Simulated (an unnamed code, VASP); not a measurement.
## Hf3Ta in VASP and in the unnamed code

INCAR

```
PREC = Accurate
ENCUT = 520
EDIFF = 1E-7
ISMEAR = -1
SIGMA = 0.05
LREAL = F
LASPH = T
NELM = 60
ALGO = Normal
ISIF = 2
LWAVE = F
LCHARG = F
LDIPOL = T
IDIPOL = 3
DIPOL = 0.5 0.5 0.500
GGA = PS
NBANDS = 28
```

Contents of KPOINTS:

```
Automatic mesh
0
Gamma
  10 7 1
```

Contents of POSCAR:

```
Hf3Ta
1.0
    3.1589152031      0.0000000000      0.0000000000
    0.0000000000      4.9985932680      0.0000000000
    0.0000000000      0.0000000000     19.6476000000
Hf Ta
3 1
Direct
    0.0000000000      0.7500000000      0.4151605211
    0.5000000000      0.7500000000      0.5431967915
    0.0000000000      0.2500000000      0.5848395306
    0.5000000000      0.2500000000      0.4568031568
```

Input for the unnamed code:

```yaml
crystal:
  lattice:
    - [3.1589152031, 0.0, 0.0]
    - [0.0, 4.998593268, 0.0]
    - [0.0, 0.0, 19.6476]
  atoms:
    - { symbol: Hf, position: [0.0, 0.75, 0.4151605211] }
    - { symbol: Ta, position: [0.5, 0.25, 0.4568031568] }
    - { symbol: Hf, position: [0.5, 0.75, 0.5431967915] }
    - { symbol: Hf, position: [0.0, 0.25, 0.5848395306] }
kpoints:
  mp_grid: { grid: [10, 7, 1] }
scf:
  occupations: { method: fermi_dirac, width: 0.05 }
hamiltonian:
  xc: pbesol
  pseudopotentials: { kind: all_electron, lapw: { basis_error: 0.001 } }
output:
  forces: true
  stress: true
  eigenvalues: true
efield:
  axis: 3
  amplitude: 0
  dipole_correction: true
```

Alike in both runs: task single point; functional PBEsol; k mesh 10 × 7 × 1; occupations fermi-dirac, width 0.05 eV; no spin polarisation.

|  | VASP | unnamed code |
| --- | --- | --- |
| version | VASP 6.6.1 | unnamed code |
| potentials or method | VASP PAW PBE potentials, release 64 (Hf_pv, Ta_pv), cutoff 520 eV | all-electron LAPW, scalar-relativistic |

```tsv
	VASP	unnamed code	unnamed code less VASP
rms of the force components (eV/Å)	0.317	0.296	-0.0203
```

VASP's potentials were made for PBE, not for PBEsol. The unnamed code ran all-electron here, and VASP with PAW potentials.

Neither program's run includes spin-orbit coupling.

Cost of the runs:

|  | VASP | unnamed code |
| --- | --- | --- |
| wall time | not given | 228 s |
| run on | 1 core | 1 thread |
| processor | Intel Xeon Platinum 8559C (Emerald Rapids) | Intel Xeon Platinum 8488C (Sapphire Rapids) |
| launch command | `mpirun -np 1 vasp_std > vasp.out` | `dft run input.yaml --threads 1 --pin off --max-ram 3584MiB --backend cpu --events-out ev --progress --plain --runs-dir out` |

Each run was timed once on a host shared with other jobs, which can slow it. A run may also have computed things that aren't shown. The unnamed code was a development build. These times show the scale of the cost.
